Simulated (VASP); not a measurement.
The system is BeS.

```
Be S
1.0
     0.04464    2.43026    2.43026
     2.43026    0.04464    2.43026
     2.43026    2.43026    0.04464
Be S
1 1
Direct
  0.00099 0.00099 0.00099
  0.24901 0.24901 0.24901
```

This cell differs from its parent crystal: epitaxial 111 strain -2.0%.

Program: VASP 6.6.1. Alike in all runs: task single point; potentials or basis VASP PAW PBE potentials, release 64 (Be, S); no spin polarisation; cell as given; cutoff (eV) 520. Hardware: 1 thread of Intel Xeon 6975P-C (shared host).

Question: Order these runs on this cell by their wall time, lowest first.
A. level PBE; k mesh 6 × 6 × 6; smearing gaussian 0.01 eV
B. level PBE; k mesh 10 × 10 × 10; smearing fermi-dirac 0.02 eV
C. level r2SCAN; k mesh 10 × 10 × 10; smearing gaussian 0.01 eV

Answer: A (12 s), B (36 s), C (120 s).
